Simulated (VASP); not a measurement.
# Zr2NbTe4 (P-3m1) in VASP: notebook

Zr2NbTe4 is run at these levels: PBE; tasks: single point.

Program: VASP 6.6.1. These are calculated values, not measurements. Logs are shortened: lines on timing, memory, paths and dates and some standing lists are left out, and cuts for length are marked.

## Step 1: The cell of the first run

Symmetry: P-3m1, No. 164, trigonal system. The conventional cell has a = 3.706 Å, b = 3.706 Å, c = 16.724 Å, α = 90.00°, β = 90.00°, γ = 120.00°. Zr (site symmetry 3m) has 4 Te at 2.85 to 2.90 Å and 6 Zr at 3.71 Å within 3.8 Å. Nb (site symmetry -3m) has 6 Te at 2.83 Å and 6 Nb at 3.71 Å within 3.8 Å. Within 3.8 Å of Te (site symmetry 3m) lie 3 Nb at 2.83 Å and 1 Zr at 2.90 Å and 6 Te at 3.71 Å. Te (site symmetry 3m) has 3 Zr at 2.85 Å and 6 Te at 3.71 Å within 3.8 Å.

The cell was generated, and may not be a known phase.

## Step 2: Single point, PBE

INCAR

```
PREC     = Accurate       # precision mode
ENCUT    = 500            # plane-wave cutoff, eV
EDIFF    = 1E-6           # SCF threshold, eV
ISMEAR   = 0              # smearing method
SIGMA    = 0.2            # smearing width, eV
LREAL    = F              # projectors in reciprocal space
LASPH    = T              # aspherical terms in the spheres
NELM     = 120            # most SCF steps
ALGO     = Normal         # electronic algorithm
ISIF     = 2              # what is computed and relaxed
LWAVE    = F              # write WAVECAR
LCHARG   = F              # write CHGCAR
GGA      = PE             # functional
NBANDS   = 40             # bands
GGA_COMPAT= F
```

KPOINTS

```
Automatic mesh
0
Gamma
  5 5 2
```

POSCAR

```
Zr2NbTe4
1.0
    3.7063994497      0.0000000000      0.0000000000
   -1.8531997248      3.2098360800      0.0000000000
    0.0000000000      0.0000000000     16.7239849456
Zr Nb Te
2 1 4
Direct
    0.6666666667      0.3333333333      0.2158796863
    0.3333333333      0.6666666667      0.7841203137
    0.0000000000      0.0000000000      0.5000000000
    0.3333333333      0.6666666667      0.6108246461
    0.6666666667      0.3333333333      0.3891753539
    0.3333333333      0.6666666667      0.1035263926
    0.6666666667      0.3333333333      0.8964736074
```

Potentials or basis: VASP PAW PBE potentials, release 64 (Zr_sv, Nb_sv, Te).

The run is started by

```console
> cat potpaw_PBE.64/Zr_sv/POTCAR potpaw_PBE.64/Nb_sv/POTCAR potpaw_PBE.64/Te/POTCAR > POTCAR
> mpirun -np 1 vasp_std > vasp.out
```

OUTCAR:

```text
PREC = Accurate
   ENCUT = 500
   EDIFF = 1E-6
   ISMEAR = 0
   LREAL = F
   LASPH = T
   NELM = 120
   ISIF = 2
   GGA = PE

 ion  position               nearest neighbor table
   1  0.667  0.333  0.216-   6 2.85   6 2.85   6 2.85   5 2.90
   2  0.333  0.667  0.784-   7 2.85   7 2.85   7 2.85   4 2.90
   3  0.000  0.000  0.500-   4 2.83   5 2.83   4 2.83   5 2.83   5 2.83   4 2.83
   4  0.333  0.667  0.611-   3 2.83   3 2.83   3 2.83   2 2.90
   5  0.667  0.333  0.389-   3 2.83   3 2.83   3 2.83   1 2.90
   6  0.333  0.667  0.104-   1 2.85   1 2.85   1 2.85
   7  0.667  0.333  0.896-   2 2.85   2 2.85   2 2.85

  LATTYP: Found a hexagonal cell.
 ALAT       =     3.7063994497
 C/A-ratio  =     4.5121917302

  Lattice vectors:

 A1 = (   3.7063994497,   0.0000000000,   0.0000000000)
 A2 = (  -1.8531997248,   3.2098360800,   0.0000000000)
 A3 = (   0.0000000000,   0.0000000000,  16.7239849456)

Analysis of symmetry for initial positions (statically):
=====================================================================
 Subroutine PRICEL returns:
 Original cell was already a primitive cell.

 Routine SETGRP: Setting up the symmetry group for a
 hexagonal supercell.

 Subroutine GETGRP returns: Found 12 space group operations
 (whereof 12 operations were pure point group operations)
 out of a pool of 24 trial point group operations.

The static configuration has the point symmetry D_3d.

Analysis of symmetry for dynamics (positions and initial velocities):
=====================================================================
 Subroutine PRICEL returns:
 Original cell was already a primitive cell.

 Routine SETGRP: Setting up the symmetry group for a
 hexagonal supercell.

 Subroutine GETGRP returns: Found 12 space group operations
 (whereof 12 operations were pure point group operations)
 out of a pool of 24 trial point group operations.

The dynamic configuration has the point symmetry D_3d.

 Subroutine INISYM returns: Found 12 space group operations
 (whereof 12 operations are pure point group operations),
 and found     1 'primitive' translations

----------------------------------------------------------------------------------------

                                     Primitive cell

  volume of cell :     198.9642

  direct lattice vectors                    reciprocal lattice vectors
     3.706399450  0.000000000  0.000000000     0.269803623  0.155771194  0.000000000
    -1.853199725  3.209836080  0.000000000     0.000000000  0.311542389  0.000000000
     0.000000000  0.000000000 16.723984946     0.000000000  0.000000000  0.059794361

  length of vectors
     3.706399450  3.706399450 16.723984946     0.311542389  0.311542389  0.059794361

  position of ions in fractional coordinates (direct lattice)
     0.666666667  0.333333333  0.215879686
     0.333333333  0.666666667  0.784120314
     0.000000000  0.000000000  0.500000000
     0.333333333  0.666666667  0.610824646
     0.666666667  0.333333333  0.389175354
     0.333333333  0.666666667  0.103526393
     0.666666667  0.333333333  0.896473607

  ion indices of the primitive-cell ions
   primitive index   ion index
                 1           1
                 2           2
                 3           3
                 4           4
                 5           5
                 6           6
                 7           7

----------------------------------------------------------------------------------------

 KPOINTS: Automatic mesh

Automatic generation of k-mesh.
 Grid dimensions read from file:
 generate k-points for:    5    5    2

 Generating k-lattice:

  Cartesian coordinates                     Fractional coordinates (reciprocal lattice)
     0.053960725  0.031154239  0.000000000     0.200000000  0.000000000  0.000000000
     0.000000000  0.062308478  0.000000000     0.000000000  0.200000000  0.000000000
     0.000000000  0.000000000  0.029897181     0.000000000  0.000000000  0.500000000

  Length of vectors
     0.062308478  0.062308478  0.029897181

  Shift w.r.t. Gamma in fractional coordinates (k-lattice)
     0.000000000  0.000000000  0.000000000

 Subroutine IBZKPT returns following result:
 ===========================================

 Found     10 irreducible k-points:

 Following reciprocal coordinates:
            Coordinates               Weight
  0.000000  0.000000  0.000000      1.000000
  0.200000  0.000000  0.000000      6.000000
  0.400000  0.000000  0.000000      6.000000
  0.200000  0.200000  0.000000      6.000000
  0.400000  0.200000  0.000000      6.000000
  0.000000  0.000000  0.500000      1.000000
  0.200000  0.000000  0.500000      6.000000
  0.400000  0.000000  0.500000      6.000000
  0.200000  0.200000  0.500000      6.000000
  0.400000  0.200000  0.500000      6.000000
   k-points           NKPTS =     10   k-points in BZ     NKDIM =     10   number of bands    NBANDS=     40
   number of dos      NEDOS =    301   number of ions     NIONS =      7
   total plane-waves  NPLWV =  98784
   dimension x,y,z NGX =    28 NGY =   28 NGZ =  126
   dimension x,y,z NGXF=    56 NGYF=   56 NGZF=  252
   ions per type =               2   1   4
   NGX,Y,Z   is equivalent  to a cutoff of  12.56, 12.56, 12.53 a.u.
   NGXF,Y,Z  is equivalent  to a cutoff of  25.12, 25.12, 25.05 a.u.
 SYSTEM =  unknown system
   PREC   = accura    normal or accurate (medium, high low for compatibility)
   ISTART =      0    job   : 0-new  1-cont  2-samecut
   ICHARG =      2    charge: 1-file 2-atom 10-const
   ISPIN  =      1    spin polarized calculation?
   LNONCOLLINEAR =      F non collinear calculations
   LSORBIT =      F    spin-orbit coupling
   LASPH  =      T    aspherical Exc in radial PAW
   ENCUT  =  500.0 eV  36.75 Ry    6.06 a.u.   6.76  6.76 30.49*2*pi/ulx,y,z
   NELM   =    120;   NELMIN=  2; NELMDL= -5     # of ELM steps
   EDIFF  = 0.1E-05   stopping-criterion for ELM
   LREAL  =      F    real-space projection
   EDIFFG = 0.1E-04   stopping-criterion for IOM
   NSW    =      0    number of steps for IOM
   IBRION =     -1    ionic relax: 0-MD 1-quasi-New 2-CG
   NFREE  =      0    steps in history (QN), initial steepest desc. (CG)
   ISIF   =      2    stress and relaxation
   ISYM   =      2    0-nonsym 1-usesym 2-fastsym
   POTIM  = 0.5000    time-step for ionic-motion
   TEBEG  =    0.0;   TEEND  =   0.0 temperature during run
   PSTRESS=    0.0 pullay stress
   NELECT =      61.0000    total number of electrons
   NUPDOWN=      -1.0000    fix difference up-down
   EMIN   =  10.00;   EMAX   =-10.00  energy-range for DOS
   EFERMI =   0.00;   METHOD = LEGACY
   ISMEAR =     0;   SIGMA  =   0.20  broadening in eV -4-tet -1-fermi 0-gaus
   EFERMI_NEDOS =   21; number of points for ismear=-14 and -15
   IALGO  =     38    algorithm
   IMIX   =      4    mixing-type and parameters
     AMIX     =   0.40;   BMIX     =  1.00
     AMIX_MAG =   1.60;   BMIX_MAG =  1.00
  volume/ion in A,a.u.               =      28.42       191.81
  Fermi-wavevector in a.u.,A,eV,Ry     =   1.103892  2.086053 16.579747  1.218577
  Thomas-Fermi vector in A             =   2.240357
   LORBIT       =      0    0 simple, 1 ext, 2 COOP (PROOUT), +10 PAW based schemes
   GGA     = PE    functional components
   LHFCALC =     F    Hartree Fock is set to
   AEXX    =    0.0000 exact exchange contribution
   IVDW    =     0    specifies the selected vdW correction
   LEPSILON=     F    determine dielectric tensor
   LRPA    =     F    only Hartree local field effects (RPA)
 non-spin polarized calculation
 Gauss-broadening in eV      SIGMA  =   0.20
  energy-cutoff  :      500.00
  volume of cell :      198.96
 maximum number of plane-waves:      5101
 NGX is ok and might be reduce to    28
   NGX = 13   NGY = 13   NGZ = 61

 number of electron      60.9999999 magnetization

 Free energy of the ion-electron system (eV)
  ---------------------------------------------------
  ext. energy  EPLUGINS =         0.00000000
  ---------------------------------------------------
  free energy    TOTEN  =       -42.21902503 eV

  energy without entropy =      -42.01426735  energy(sigma->0) =      -42.11664619

 E-fermi :   7.2223     XC(G=0):  -9.8913

 val. band max:        7.2151974558   @ k =   0.2000   0.2000   0.0000
 cond. band min:       7.2313120597   @ k =   0.0000   0.0000   0.0000
 fundamental gap:      0.0161146039
 Fermi energy:         7.2223039245

 k-point     1 :       0.0000    0.0000    0.0000
  band No.  band energies     occupation
      1     -48.1407      2.00000
      2     -41.9497      2.00000
      3     -41.9497      2.00000
      4     -24.1973      2.00000
      5     -24.1973      2.00000
      6     -24.1765      2.00000
[... 32 lines left out ...]
     39      10.1707      0.00000
     40      10.4626      0.00000

 k-point     2 :       0.2000    0.0000    0.0000
  band No.  band energies     occupation
      1     -48.1378      2.00000
      2     -41.9445      2.00000
      3     -41.9445      2.00000
      4     -24.2396      2.00000
      5     -24.2071      2.00000
      6     -24.1668      2.00000
[... 32 lines left out ...]
     39      10.0667      0.00000
     40      10.2683      0.00000

 k-point     3 :       0.4000    0.0000    0.0000
  band No.  band energies     occupation
      1     -48.1331      2.00000
      2     -41.9361      2.00000
      3     -41.9361      2.00000
      4     -24.3070      2.00000
      5     -24.2228      2.00000
      6     -24.1511      2.00000
[... 251 lines left out ...]
  band No.  band energies     occupation
      1     -48.1340      2.00000
      2     -41.9377      2.00000
      3     -41.9377      2.00000
      4     -24.2831      2.00000
      5     -24.2311      2.00000
      6     -24.1541      2.00000
[... 32 lines left out ...]
     39       9.8367      0.00000
     40      10.2018      0.00000

 k-point    10 :       0.4000    0.2000    0.5000
  band No.  band energies     occupation
      1     -48.1316      2.00000
      2     -41.9336      2.00000
      3     -41.9336      2.00000
      4     -24.3038      2.00000
      5     -24.2519      2.00000
      6     -24.1463      2.00000
[... 32 lines left out ...]
     39       9.9264      0.00000
     40      10.3354      0.00000

------------------------ aborting loop because EDIFF is reached ----------------------------------------

  FORCE on cell =-STRESS in cart. coord.  units (eV):
  Direction    XX          YY          ZZ          XY          YZ          ZX
  --------------------------------------------------------------------------------------
  -------------------------------------------------------------------------------------
  Total       -0.1970571     -0.1970571     -0.2392405     -0.0000000      0.0000000     -0.0000000
  in kB       -1.5868203     -1.5868203     -1.9265064     -0.0000000      0.0000000     -0.0000000
  external PRESSURE =      -1.7000490 kB  Pullay stress =       0.0000000 kB

 VOLUME and BASIS-vectors are now :
 -----------------------------------------------------------------------------
  energy-cutoff  :      500.00
  volume of cell :      198.96
      direct lattice vectors                 reciprocal lattice vectors
     3.706399450  0.000000000  0.000000000     0.269803623  0.155771194  0.000000000
    -1.853199725  3.209836080  0.000000000     0.000000000  0.311542389  0.000000000
     0.000000000  0.000000000 16.723984946     0.000000000  0.000000000  0.059794361

 POSITION                                       TOTAL-FORCE (eV/Angst)
 -----------------------------------------------------------------------------------
      1.85320      1.06995      3.61037        -0.000000      0.000000     -0.063551
     -0.00000      2.13989     13.11362         0.000000     -0.000000      0.063551
      0.00000      0.00000      8.36199        -0.000000      0.000000      0.000000
     -0.00000      2.13989     10.21542        -0.000000      0.000000     -0.000097
      1.85320      1.06995      6.50856         0.000000      0.000000      0.000097
     -0.00000      2.13989      1.73137         0.000000     -0.000000      0.035902
      1.85320      1.06995     14.99261        -0.000000      0.000000     -0.035902
 -----------------------------------------------------------------------------------
    total drift:                                0.000000     -0.000000     -0.000000

  FREE ENERGIE OF THE ION-ELECTRON SYSTEM (eV)
  ---------------------------------------------------
  free  energy   TOTEN  =       -42.2190250292 eV

  energy  without entropy=      -42.0142673532  energy(sigma->0) =      -42.11664619
```

Run time: 3.4 min. Hardware: 1 thread of Intel Xeon 8259CL, shared host; peak memory 0.31 GiB.

Results:

| Item | Value |
| --- | --- |
| Free energy | -42.2190 eV |
| Pressure | -0.2 GPa |
| Largest force | 0.064 eV/Å |
| Band gap on the k mesh | zero (an odd number of electrons rules out a gap without spin polarisation) |

Forces on the atoms (eV/Å):
```
Zr   0.000  0.000 -0.064
Zr   0.000  0.000  0.064
Nb   0.000  0.000  0.000
Te   0.000  0.000  0.000
Te   0.000  0.000  0.000
Te   0.000  0.000  0.036
Te   0.000  0.000 -0.036
```

Levels at points of the mesh, in eV from the Fermi level:
```
           k point  band 28  band 29  band 30  band 31  band 32  band 33
(0.00, 0.00, 0.00)    -0.35     0.01     0.01     0.35     0.35     0.97
(0.00, 0.00, 0.50)    -0.34     0.01     0.01     0.35     0.35     0.99
```

Caveat: the k points lie up to 0.39 Å⁻¹ apart, too coarse for converged energies and pressures of a metal; spin-orbit coupling is left out, which moves the levels of the heavy elements; this functional lacks dispersion, which binds layers or chains, so the pressure and a relaxed spacing across them are unreliable.

## Step 3: Single point, PBE

This run uses another cell than the first one, of 25.98 Å³/atom.

Changes to INCAR since step 2:

```diff
@@ -4,3 +4,3 @@
 ISMEAR   = 0              # smearing method
-SIGMA    = 0.2            # smearing width, eV
+SIGMA    = 0.1            # smearing width, eV
 LREAL    = F              # projectors in reciprocal space
```

KPOINTS

```
regular mesh
0
Gamma
  6 6 2
```

POSCAR

```
Zr2NbTe4
1.0
    3.7755787291      0.0000000000      0.0000000000
   -1.8877893645      3.2697470934      0.0000000000
    0.0000000000      0.0000000000     14.7284862755
Zr Nb Te
2 1 4
Direct
    0.0000000000      0.0000000000      0.7406908990
    0.0000000000      0.0000000000      0.2593091010
    0.0000000000      0.0000000000      0.0000000000
    0.3333333333      0.6666666667      0.6127289846
    0.6666666667      0.3333333333      0.3872710154
    0.6666666667      0.3333333333      0.8763356654
    0.3333333333      0.6666666667      0.1236643346
```

Potentials or basis: VASP PAW PBE potentials, release 64 (Zr_sv, Nb_sv, Te).

The run is started by

```console
> cat potpaw_PBE.64/Zr_sv/POTCAR potpaw_PBE.64/Nb_sv/POTCAR potpaw_PBE.64/Te/POTCAR > POTCAR
> mpirun -np 1 vasp_std > vasp.out
```

Wall time 5 min (1 thread of Intel Xeon 8259CL, shared host); peak memory 0.29 GiB.

It converged, with:

- Free energy: -44.3411 eV
- Pressure: 0.0 GPa
- Largest force: 0.037 eV/Å
- Band gap on the k mesh: zero (an odd number of electrons rules out a gap without spin polarisation)

Forces in eV/Å, atoms in the order of the input:
```
Zr   0.000  0.000 -0.006
Zr   0.000  0.000  0.006
Nb   0.000  0.000  0.000
Te   0.000  0.000  0.030
Te   0.000  0.000 -0.030
Te   0.000  0.000 -0.037
Te   0.000  0.000  0.037
```

Levels at points of the mesh, in eV from the Fermi level:
| k point | band 27 | band 28 | band 29 | band 30 | band 31 | band 32 | band 33 | band 34 |
| --- | --- | --- | --- | --- | --- | --- | --- | --- |
| (0.00, 0.00, 0.00) | -0.98 | -0.36 | -0.36 | 0.16 | 0.16 | 0.79 | 0.86 | 0.91 |
| (0.50, 0.00, 0.00) | -1.77 | -1.20 | -1.20 | -0.79 | -0.34 | 1.10 | 1.39 | 1.46 |
| (0.00, 0.00, 0.50) | -0.54 | -0.35 | -0.35 | 0.08 | 0.09 | 0.09 | 0.91 | 0.91 |
| (0.50, 0.00, 0.50) | -1.84 | -1.42 | -0.96 | -0.79 | -0.38 | 1.09 | 1.35 | 1.39 |

Caveat: spin-orbit coupling is left out, which moves the levels of the heavy elements; this functional lacks dispersion, which binds layers or chains, so the pressure and a relaxed spacing across them are unreliable.

The gap in the log of VASP goes by the Fermi energy; the results here count the filled bands.